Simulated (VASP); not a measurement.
# HfSiF (P-6m2) in VASP: a series of runs

HfSiF is run at these levels: PBE; tasks: single point, relaxation of cell and atoms.

Everything below comes from runs of VASP 6.6.1. Logs are shortened: lines on timing, memory, paths and dates and some standing lists are left out, and cuts for length are marked.

### Step 1. The cell of the first run

Symmetry: P-6m2, No. 187, hexagonal system. The conventional cell has a = 3.854 Å, b = 3.854 Å, c = 4.204 Å, α = 90.00°, β = 90.00°, γ = 120.00°. Within 2.9 Å of Hf (site symmetry -6m2) lie 3 Si at 2.23 Å. Within 2.9 Å of Si (site symmetry -6m2) lie 3 Hf at 2.23 Å. F (site symmetry -6m2) has 6 Si at 3.06 Å and 6 Hf at 3.06 Å and 6 F at 3.85 Å within 4.0 Å.

The cell was generated, and may not be a known phase.

### Step 2. Single point, PBE

Input file INCAR:

```
SYSTEM = HfSiF
PREC = Accurate
ENCUT = 600
EDIFF = 1E-6
ISMEAR = 0
SIGMA = 0.1
LREAL = .False.
LASPH = .True.
NELM = 120
ALGO = Normal
ISIF = 2
LWAVE = .False.
LCHARG = .False.
GGA = PE
NBANDS = 18
GGA_COMPAT = .False.
```

Input file KPOINTS:

```
regular mesh
0
Gamma
  6 6 4
  0 0 0
```

Input file POSCAR:

```
HfSiF
1.0
    3.8543090500      0.0000000000      0.0000000000
   -1.9271545200      3.3379295500      0.0000000000
    0.0000000000      0.0000000000      4.2043291500
Hf Si F
1 1 1
Direct
    0.6666666700      0.3333333300      0.5000000000
    0.3333333300      0.6666666700      0.5000000000
    0.0000000000      0.0000000000      0.0000000000
```

Potentials or basis: VASP PAW PBE potentials, release 64 (Hf_pv, Si, F).

On the command line:

```bash
$ cat potpaw_PBE.64/Hf_pv/POTCAR potpaw_PBE.64/Si/POTCAR potpaw_PBE.64/F/POTCAR > POTCAR
$ mpirun -np 1 vasp_std > vasp.out
```

OUTCAR:

```text
SYSTEM = HfSiF
   PREC = Accurate
   ENCUT = 600
   EDIFF = 1E-6
   ISMEAR = 0
   LREAL = .False.
   LASPH = .True.
   NELM = 120
   ISIF = 2
   GGA = PE

 ion  position               nearest neighbor table
   1  0.667  0.333  0.500-   2 2.23   2 2.23   2 2.23
   2  0.333  0.667  0.500-   1 2.23   1 2.23   1 2.23
   3  0.000  0.000  0.000-

  LATTYP: Found a hexagonal cell.
 ALAT       =     3.8543090500
 C/A-ratio  =     1.0908126711

  Lattice vectors:

 A1 = (   3.8543090500,   0.0000000000,   0.0000000000)
 A2 = (  -1.9271545200,   3.3379295500,   0.0000000000)
 A3 = (   0.0000000000,   0.0000000000,   4.2043291500)

Analysis of symmetry for initial positions (statically):
=====================================================================
 Subroutine PRICEL returns:
 Original cell was already a primitive cell.

 Routine SETGRP: Setting up the symmetry group for a
 hexagonal supercell.

 Subroutine GETGRP returns: Found 12 space group operations
 (whereof 12 operations were pure point group operations)
 out of a pool of 24 trial point group operations.

The static configuration has the point symmetry D_3h.

Analysis of symmetry for dynamics (positions and initial velocities):
=====================================================================
 Subroutine PRICEL returns:
 Original cell was already a primitive cell.

 Routine SETGRP: Setting up the symmetry group for a
 hexagonal supercell.

 Subroutine GETGRP returns: Found 12 space group operations
 (whereof 12 operations were pure point group operations)
 out of a pool of 24 trial point group operations.

The dynamic configuration has the point symmetry D_3h.

 Subroutine INISYM returns: Found 12 space group operations
 (whereof 12 operations are pure point group operations),
 and found     1 'primitive' translations

----------------------------------------------------------------------------------------

                                     Primitive cell

  volume of cell :      54.0904

  direct lattice vectors                    reciprocal lattice vectors
     3.854309050  0.000000000  0.000000000     0.259449875  0.149793455  0.000000000
    -1.927154520  3.337929550  0.000000000     0.000000000  0.299586910  0.000000000
     0.000000000  0.000000000  4.204329150     0.000000000  0.000000000  0.237850074

  length of vectors
     3.854309050  3.854309046  4.204329150     0.299586910  0.299586910  0.237850074

[... 77 lines left out ...]
   NELM   =    120;   NELMIN=  2; NELMDL= -5     # of ELM steps
   EDIFF  = 0.1E-05   stopping-criterion for ELM
   LREAL  =      F    real-space projection
   EDIFFG = 0.1E-04   stopping-criterion for IOM
   NSW    =      0    number of steps for IOM
   IBRION =     -1    ionic relax: 0-MD 1-quasi-New 2-CG
   NFREE  =      0    steps in history (QN), initial steepest desc. (CG)
   ISIF   =      2    stress and relaxation
   ISYM   =      2    0-nonsym 1-usesym 2-fastsym
   POTIM  = 0.5000    time-step for ionic-motion
   TEBEG  =    0.0;   TEEND  =   0.0 temperature during run
   PSTRESS=    0.0 pullay stress
   NELECT =      21.0000    total number of electrons
   NUPDOWN=      -1.0000    fix difference up-down
   EMIN   =  10.00;   EMAX   =-10.00  energy-range for DOS
   EFERMI =   0.00;   METHOD = LEGACY
   ISMEAR =     0;   SIGMA  =   0.10  broadening in eV -4-tet -1-fermi 0-gaus
   EFERMI_NEDOS =   21; number of points for ismear=-14 and -15
   IALGO  =     38    algorithm
   IMIX   =      4    mixing-type and parameters
     AMIX     =   0.40;   BMIX     =  1.00
     AMIX_MAG =   1.60;   BMIX_MAG =  1.00
  volume/ion in A,a.u.               =      18.03       121.67
  Fermi-wavevector in a.u.,A,eV,Ry     =   1.194284  2.256870 19.406200  1.426315
  Thomas-Fermi vector in A             =   2.330278
   LORBIT       =      0    0 simple, 1 ext, 2 COOP (PROOUT), +10 PAW based schemes
   GGA     = PE    functional components
   LHFCALC =     F    Hartree Fock is set to
   AEXX    =    0.0000 exact exchange contribution
   IVDW    =     0    specifies the selected vdW correction
   LEPSILON=     F    determine dielectric tensor
   LRPA    =     F    only Hartree local field effects (RPA)
 non-spin polarized calculation
 Gauss-broadening in eV      SIGMA  =   0.10
  energy-cutoff  :      600.00
  volume of cell :       54.09
 maximum number of plane-waves:      1847
 NGX is ok and might be reduce to    32
   NGX = 15   NGY = 15   NGZ = 17

 number of electron      20.9999999 magnetization

 Free energy of the ion-electron system (eV)
  ---------------------------------------------------
  ext. energy  EPLUGINS =         0.00000000
  ---------------------------------------------------
  free energy    TOTEN  =       -14.75699196 eV

  energy without entropy =      -14.75384531  energy(sigma->0) =      -14.75541863

 E-fermi :   3.6410     XC(G=0):  -9.9177

 val. band max:        3.6282257990   @ k =   0.0000   0.0000   0.0000
 cond. band min:       3.6528143595   @ k =   0.1667   0.1667   0.0000
 fundamental gap:      0.0245885605
 Fermi energy:         3.6409897279

 k-point     1 :       0.0000    0.0000    0.0000
  band No.  band energies     occupation
      1     -27.2741      2.00000
      2     -27.1416      2.00000
      3     -27.1416      2.00000
      4     -18.4646      2.00000
      5      -4.9673      2.00000
      6      -0.4629      2.00000
[... 418 lines left out ...]
      5      -2.5252      2.00000
      6      -1.0196      2.00000
[... 10 lines left out ...]
     17      10.0602      0.00000
     18      13.9066      0.00000

------------------------ aborting loop because EDIFF is reached ----------------------------------------

  FORCE on cell =-STRESS in cart. coord.  units (eV):
  Direction    XX          YY          ZZ          XY          YZ          ZX
  --------------------------------------------------------------------------------------
  -------------------------------------------------------------------------------------
  Total       14.7111661     14.7111661     -0.6254579      0.0000000      0.0000000      0.0000000
  in kB      435.7498755    435.7498751    -18.5262812      0.0000007      0.0000000      0.0000000
  external PRESSURE =     284.3244898 kB  Pullay stress =       0.0000000 kB

 VOLUME and BASIS-vectors are now :
 -----------------------------------------------------------------------------
  energy-cutoff  :      600.00
  volume of cell :       54.09
      direct lattice vectors                 reciprocal lattice vectors
     3.854309050  0.000000000  0.000000000     0.259449875  0.149793455  0.000000000
    -1.927154520  3.337929550  0.000000000     0.000000000  0.299586910  0.000000000
     0.000000000  0.000000000  4.204329150     0.000000000  0.000000000  0.237850074

 POSITION                                       TOTAL-FORCE (eV/Angst)
 -----------------------------------------------------------------------------------
      1.92715      1.11264      2.10216         0.000000      0.000000      0.000000
     -0.00000      2.22529      2.10216         0.000000     -0.000000      0.000000
      0.00000      0.00000      0.00000        -0.000000     -0.000000      0.000000
 -----------------------------------------------------------------------------------
    total drift:                               -0.000006      0.000003     -0.000000

  FREE ENERGIE OF THE ION-ELECTRON SYSTEM (eV)
  ---------------------------------------------------
  free  energy   TOTEN  =       -14.7569919562 eV

  energy  without entropy=      -14.7538453082  energy(sigma->0) =      -14.75541863
```

stdout:

```text
POSCAR found type information on POSCAR HfSiF
 POSCAR found :  3 types and       3 ions
 scaLAPACK will be used
 LDA part: xc-table for (Slater+PW92), standard interpolation
 POSCAR, INCAR and KPOINTS ok, starting setup
 FFT: planning ... GRIDC
 FFT: planning ... GRID_SOFT
 FFT: planning ... GRID
 WAVECAR not read
 entering main loop
```

Run time: 19 s. Hardware: 1 thread of Intel Xeon 8481C, shared host; peak memory 0.2 GiB.

Results:

```yaml
Free_energy: -14.7570 eV
Pressure: 28.4 GPa
Band_gap_on_the_k_mesh: zero (an odd number of electrons rules out a gap without spin polarisation)
```

Levels at points of the mesh, in eV from the Fermi level:
```
           k point  band 8  band 9  band 10  band 11  band 12  band 13  band 14  band 15
(0.00, 0.00, 0.00)   -3.86   -1.94    -1.94    -0.01     1.88     2.32     2.32     6.54
(0.50, 0.00, 0.00)   -3.72   -2.48    -0.50     0.32     1.34     1.36     1.71     4.12
(0.00, 0.00, 0.50)   -3.20   -2.37    -2.37    -1.07     1.97     1.97     2.89     7.77
(0.50, 0.00, 0.50)   -3.82   -1.12    -1.08     0.33     1.69     1.88     3.12     3.81
```

Caveat: the k points lie up to 0.37 Å⁻¹ apart, too coarse for converged energies and pressures of a metal; spin-orbit coupling is left out, which moves the levels of the heavy elements; an odd number of electrons without spin polarisation forces a metal; a magnetic or distorted state may lie lower.

### Step 3. Relaxation of cell and atoms, PBE

This run uses another cell than the first one, of 16.60 Å³/atom.

Input file INCAR:

```
PREC     = Accurate       # precision mode
ENCUT    = 600            # plane-wave cutoff, eV
EDIFF    = 1E-7           # SCF threshold, eV
ISMEAR   = 0              # smearing method
SIGMA    = 0.1            # smearing width, eV
LREAL    = False          # projectors in reciprocal space
LASPH    = True           # aspherical terms in the spheres
NELM     = 120            # most SCF steps
ALGO     = Normal         # electronic algorithm
ISIF     = 3              # what is computed and relaxed
LWAVE    = False          # write WAVECAR
LCHARG   = False          # write CHGCAR
GGA      = PE             # functional
IBRION   = 2              # ionic algorithm
NSW      = 90             # ionic steps
EDIFFG   = -0.04          # ionic threshold
GGA_COMPAT= False        
NELMIN   = 4
```

Input file KPOINTS:

```
regular mesh
0
Gamma
  6 6 6
```

Input file POSCAR:

```
HfSiF
1.0
    4.6493601161      0.0000000000      0.0000000000
   -2.3246800581      4.0264639719      0.0000000000
    0.0000000000      0.0000000000      2.6606180490
Hf Si F
1 1 1
Direct
    0.6666666667      0.3333333333      0.5000000000
    0.3333333333      0.6666666667      0.5000000000
    0.0000000000      0.0000000000      0.0000000000
```

Potentials or basis: VASP PAW PBE potentials, release 64 (Hf_pv, Si, F).

On the command line:

```bash
$ cat potpaw_PBE.64/Hf_pv/POTCAR potpaw_PBE.64/Si/POTCAR potpaw_PBE.64/F/POTCAR > POTCAR
$ mpirun -np 1 vasp_std > vasp.out
```

It took 75 s on 1 thread of Intel Xeon 8481C, shared host; peak memory 0.22 GiB.

Results (log left out):

| Item | Value |
| --- | --- |
| Free energy | -17.9826 eV |
| Relaxed volume | 17.68 Å³/atom |
| Relaxed cell | a = 4.581 Å, b = 4.581 Å, c = 2.919 Å, α = 90.00°, β = 90.00°, γ = 120.00° |
| Space group after relaxing (to 0.1 Å) | P-6m2 (No. 187) |
| Energy gained by relaxing | 61.0 meV/atom |
| Ionic steps | 5 |
| Pressure after relaxing | -0.1 GPa |
| Band gap on the k mesh | zero (an odd number of electrons rules out a gap without spin polarisation) |

Stress tensor (GPa, compression positive):
```
-0.11  0.00  0.00
 0.00 -0.11  0.00
 0.00  0.00 -0.01
```

The path:
```csv
step,energy change (eV),largest force (eV/Å),pressure (GPa),volume (Å³)
1,0.0000,0.0000,2.44,49.81
2,-0.1428,0.0000,1.34,51.59
3,-0.1739,0.0000,-0.53,53.81
4,-0.1827,0.0000,-0.18,53.18
5,-0.1830,0.0000,-0.08,53.04
```

Final structure:
```cif
data_structure
_symmetry_space_group_name_H-M 'P 1'
_symmetry_Int_Tables_number 1
_cell_length_a 4.5810
_cell_length_b 4.5810
_cell_length_c 2.9186
_cell_angle_alpha 90.000
_cell_angle_beta 90.000
_cell_angle_gamma 120.000
_cell_volume 53.04
loop_
_atom_site_label
_atom_site_type_symbol
_atom_site_fract_x
_atom_site_fract_y
_atom_site_fract_z
_atom_site_occupancy
Hf1 Hf 0.66667 0.33333 0.50000 1
Si1 Si 0.33333 0.66667 0.50000 1
F1 F 0.00000 0.00000 0.00000 1
```

Levels at points of the mesh, in eV from the Fermi level:
```
           k point  band 8  band 9  band 10  band 11  band 12  band 13  band 14
(0.00, 0.00, 0.00)   -2.58   -1.65    -0.95    -0.95     4.15     4.76     4.76
(0.50, 0.00, 0.00)   -2.60   -1.86    -0.88    -0.41     1.89     3.95     4.13
(0.00, 0.00, 0.50)   -2.86   -2.12    -0.29    -0.29     0.43     0.43     6.71
(0.50, 0.00, 0.50)   -3.83   -1.69    -0.02     0.82     0.93     2.01     3.55
```

Caveat: the k points lie up to 0.36 Å⁻¹ apart in the final cell, too coarse for converged energies and pressures of a metal; spin-orbit coupling is left out, which moves the levels of the heavy elements; an odd number of electrons without spin polarisation forces a metal; a magnetic or distorted state may lie lower.

### Step 4. Relaxation of cell and atoms, PBE

Input file INCAR:

```
  PREC = Accurate
  ENCUT = 600
  EDIFF = 1E-7
  ISMEAR = 0
  SIGMA = 0.1
  LREAL = F
  LASPH = T
  NELM = 120
  ALGO = Normal
  ISIF = 3
  LWAVE = F
  LCHARG = F
  GGA = PE
  IBRION = 2
  NSW = 90
  EDIFFG = -0.04
  GGA_COMPAT = F
  NELMIN = 4
```

Input file KPOINTS:

```
regular mesh
0
Gamma
  6 6 4
```

Input file POSCAR:

```
HfSiF
1.0
    3.8543090500      0.0000000000      0.0000000000
   -1.9271545200      3.3379295500      0.0000000000
    0.0000000000      0.0000000000      4.2043291500
Hf Si F
1 1 1
Direct
    0.6666666700      0.3333333300      0.5000000000
    0.3333333300      0.6666666700      0.5000000000
    0.0000000000      0.0000000000      0.0000000000
```

On the command line:

```bash
$ cat potpaw_PBE.64/Hf_pv/POTCAR potpaw_PBE.64/Si/POTCAR potpaw_PBE.64/F/POTCAR > POTCAR
$ mpirun -np 1 vasp_std > vasp.out
```

Wall time 5.5 min (1 thread of Intel Xeon 8481C, shared host); peak memory 0.22 GiB.

It converged, with:

```yaml
Free_energy: -17.9484 eV
Relaxed_volume: 16.39 Å³/atom
Relaxed_cell: a = 4.629 Å, b = 4.629 Å, c = 2.651 Å, α = 90.00°, β = 90.00°, γ = 120.00°
Space_group_after_relaxing_to_0.1_Å: P-6m2 (No. 187)
Pressure_after_relaxing: -0.1 GPa
Band_gap_on_the_k_mesh: zero (an odd number of electrons rules out a gap without spin polarisation)
```

Stress tensor (GPa, compression positive):
```
-0.16  0.00  0.00
 0.00 -0.16  0.00
 0.00  0.00  0.09
```

Final structure:
```
Hf Si F
1.0
     4.62850    0.00000    0.00000
    -2.31425    4.00840    0.00000
     0.00000    0.00000    2.65076
Hf Si F
1 1 1
Direct
  0.66667 0.33333 0.50000
  0.33333 0.66667 0.50000
  0.00000 0.00000 0.00000
```

Levels at points of the mesh, in eV from the Fermi level:
| k point | band 9 | band 10 | band 11 | band 12 | band 13 | band 14 |
| --- | --- | --- | --- | --- | --- | --- |
| (0.00, 0.00, 0.00) | -2.40 | -1.63 | -1.63 | 3.17 | 4.81 | 4.81 |
| (0.50, 0.00, 0.00) | -2.41 | -1.86 | -1.29 | 1.28 | 3.45 | 5.13 |
| (0.00, 0.00, 0.50) | -3.17 | -0.88 | -0.88 | -0.26 | -0.26 | 7.25 |
| (0.50, 0.00, 0.50) | -2.55 | -0.40 | -0.02 | 0.64 | 0.89 | 3.59 |

Caveat: the k points lie up to 0.59 Å⁻¹ apart in the final cell, too coarse for converged energies and pressures of a metal; a cell axis changed by over 15 % at a fixed basis, so the end point is rough; spin-orbit coupling is left out, which moves the levels of the heavy elements; an odd number of electrons without spin polarisation forces a metal; a magnetic or distorted state may lie lower.

### Step 5. Overview

```tsv
task	cell	k mesh	gap on the mesh (eV)	pressure (GPa)	relaxed volume (Å³/atom)
single point	a = 3.854, b = 3.854, c = 4.204 Å, angles 90.0, 90.0, 120.0°, 3 atoms	6 × 6 × 4	none	28.4	-
relaxation of cell and atoms	relaxed from a = 4.649, b = 4.649, c = 2.661 Å, angles 90.0, 90.0, 120.0°, 3 atoms	6 × 6 × 6	none	-0.1	17.68
relaxation of cell and atoms	relaxed from a = 3.854, b = 3.854, c = 4.204 Å, angles 90.0, 90.0, 120.0°, 3 atoms	6 × 6 × 4	none	-0.1	16.39
```

Alike in all rows: level PBE; potentials or basis VASP PAW PBE potentials, release 64 (Hf_pv, Si, F); no spin polarisation; cutoff (eV) 600; smearing gaussian 0.1 eV.

Caveats: all runs use coarse meshes; spin-orbit coupling is left out, which moves the levels of the heavy elements; an odd number of electrons without spin polarisation forces a metal; a magnetic or distorted state may lie lower; a cell axis changed by over 15 % at a fixed basis, so the end point is rough (at least some runs).

Absolute energies hang on the potentials; compare differences alone.

The gap in the log of VASP goes by the Fermi energy; the results here count the filled bands.